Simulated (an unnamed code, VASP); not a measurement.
**SrTiO3: VASP beside the unnamed code**

```
Sr Ti O
1.0
     3.90355    0.00000    0.00000
     0.00000    3.90355    0.00000
     0.00000    0.00000    3.92318
Sr Ti O
1 1 3
Cartesian
  1.9518 1.9518 2.2808
  0.0000 0.0000 0.3335
  0.0000 1.9518 0.2533
  1.9518 0.0000 0.2533
  0.0000 0.0000 2.2146
```

Alike in both runs: task single point; functional PBE0; k mesh 4 × 4 × 4; no spin polarisation.

```csv
,VASP,unnamed code
version,VASP 6.6.1,unnamed code
potentials or method,"VASP PAW PBE potentials, release 64 (Sr_sv, Ti_sv, O)","plane waves, PAW"
plane-wave cutoff (eV),520,420
occupations,"gaussian, width 0.01 eV",fixed
valence electrons in the cell,40,40
```

|  | VASP | unnamed code | unnamed code less VASP |
| --- | --- | --- | --- |
| gap on the k mesh at the Fermi level (eV) | 4.08 | 4.10 | +0.016 |
| pressure (GPa) | -1.3 | -1.9 | -0.56 |
| rms of the force components (eV/Å) | 0.037 | 0.048 | +0.0110 |

Atom by atom the forces differ by 0.011 eV/Å (rms over components). The unnamed code's warnings: stress exchange threshold loose, stress scf threshold loose.

Run times:

|  | VASP | unnamed code |
| --- | --- | --- |
| wall time | not given | 33 s |
| run on | 4 cores (one MPI rank each) | 2 threads |
| processor | virtual AMD Turin | AMD EPYC 7R13 (Zen 3) |
| GPUs | none | 1 NVIDIA H100 GPU |
| launch command | `mpirun -np 4 vasp_std > vasp.out` | not recorded |

Each time is that of a single run on a shared host, so it is rough. A time includes anything else that the run computed. The unnamed code was a development build. These times show the scale of the cost.
